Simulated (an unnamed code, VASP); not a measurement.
# Ga3As2P in VASP and in the unnamed code

```
CELL_PARAMETERS angstrom
-2.00161 2.00161 8.50414
2.00161 -2.00161 8.50414
2.00161 2.00161 -8.50414
ATOMIC_POSITIONS crystal
Ga 0.82928 0.82928 0.00000
Ga 0.50000 0.50000 0.00000
Ga 0.17072 0.17072 0.00000
P 0.25000 0.75000 0.50000
As 0.58532 0.08532 0.50000
As 0.91468 0.41468 0.50000
```

Alike in both runs: functional PBE; k mesh 12 × 12 × 12; occupations gaussian, width 0.02 eV; no spin polarisation.

The unnamed code relaxed the structure, and its values are those at the end. VASP's run is a single point on that final structure, the one shown.

|  | VASP | unnamed code |
| --- | --- | --- |
| version | VASP 6.6.1 | unnamed code |
| potentials or method | VASP PAW PBE potentials, release 64 (Ga_d, P, As) | scalar-relativistic, plane waves, PAW |
| plane-wave cutoff (eV) | 500 | 420 |
| valence electrons in the cell | 54 | 74 |

The unnamed code gave:

| Property | Result |
| --- | --- |
| gap on the k mesh at the Fermi level (eV) | 0.58 |
| least direct gap on the mesh (eV) | 0.58 |
| pressure (GPa) | 0.0 |
| rms of the force components (eV/Å) | 0.000 |

**Question.** What did VASP give for the same quantities?

**Answer.** gap on the k mesh at the Fermi level (eV): 0.58; least direct gap on the mesh (eV): 0.58; pressure (GPa): 0.1; rms of the force components (eV/Å): 0.005.

VASP's potentials hold 54 valence electrons a cell and the unnamed code's 74, so a difference there can come from the potentials and not from the codes.

Cost of the runs:

|  | VASP | unnamed code |
| --- | --- | --- |
| wall time | not given | 12 min |
| run on | 1 core | 1 thread |
| processor | Intel Xeon Platinum 8559C (Emerald Rapids) | AMD EPYC (Zen 3) |
| launch command | `mpirun -np 1 vasp_std > vasp.out` | `dft run input.yaml --threads 1 --pin off --max-ram 2560MiB --backend cpu --events-out ev --progress --plain --runs-dir out` |

Each run was timed once on a shared host, so it is rough. The unnamed code's time covers its whole relaxation, of 3 steps. The unnamed code was a development build. These times show the scale of the cost.
